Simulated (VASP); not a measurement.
Here is a VASP 6.6.1 calculation.

File POSCAR:

```
HgTe
1.0
    4.7906647703      0.0000000000      0.0000000000
   -2.3953323851      4.1488373921      0.0000000000
    0.0000000000      0.0000000000     10.4841760194
Hg Te
3 3
Direct
    0.2815037159      0.2815037159      0.0000000000
    0.0000000000      0.7184962841      0.6666666667
    0.7184962841      0.0000000000      0.3333333333
    0.5069560046      0.5069560046      0.5000000000
    0.0000000000      0.4930439954      0.1666666667
    0.4930439954      0.0000000000      0.8333333333
```

INCAR.step1

```
PREC = Accurate ; ENCUT = 520
ISMEAR = 0 ; SIGMA = 0.02
LREAL = False ; LASPH = True
NELM = 80 ; NBANDS = 36
GGA = PE ; ALGO = Normal
EDIFF = 1E-4 ; LWAVE = True
LCHARG = False
```

File INCAR.step2:

```
PREC = Accurate ; ENCUT = 520
EDIFF = 1E-7 ; ISMEAR = 0
SIGMA = 0.02 ; LREAL = False
LASPH = True ; NELM = 80
ALGO = Normal ; ISIF = 2
LWAVE = False ; LCHARG = False
METAGGA = R2SCAN ; LMIXTAU = True
NBANDS = 36 ; ISTART = 1
```

The input KPOINTS:

```
Automatic mesh
0
Gamma
  6 6 4
```

Potentials or basis: VASP PAW PBE potentials, release 64 (Hg, Te).

Launch:

```console
$ cat potpaw_PBE.64/Hg/POTCAR potpaw_PBE.64/Te/POTCAR > POTCAR
$ cp INCAR.step1 INCAR
$ mpirun -np 1 vasp_std > vasp.out
$ cp INCAR.step2 INCAR
$ mpirun -np 1 vasp_std > vasp.out
```

Q: Predict the pressure.

A: -0.4 GPa.

Q: Estimate the largest force.

A: 0.040 eV/Å.

Q: Estimate the band gap on the k mesh.

A: 1.22 eV (least direct gap 1.32 eV).

Forces on the atoms (eV/Å):
```
Hg   0.001  0.002  0.000
Hg   0.001 -0.002  0.000
Hg  -0.002  0.000  0.000
Te  -0.020 -0.035  0.000
Te  -0.020  0.035  0.000
Te   0.040  0.000  0.000
```

Caveat: the PAW data sets were made with another functional, which shifts forces and pressure a little; spin-orbit coupling is left out, which moves the levels of the heavy elements. A k mesh can miss the band edges.

The r2SCAN single point behind this (6 atoms in its input) took 7 min of wall time on one MPI rank of Intel Xeon 6975P-C (Granite Rapids). The host was shared, so the time is rough.
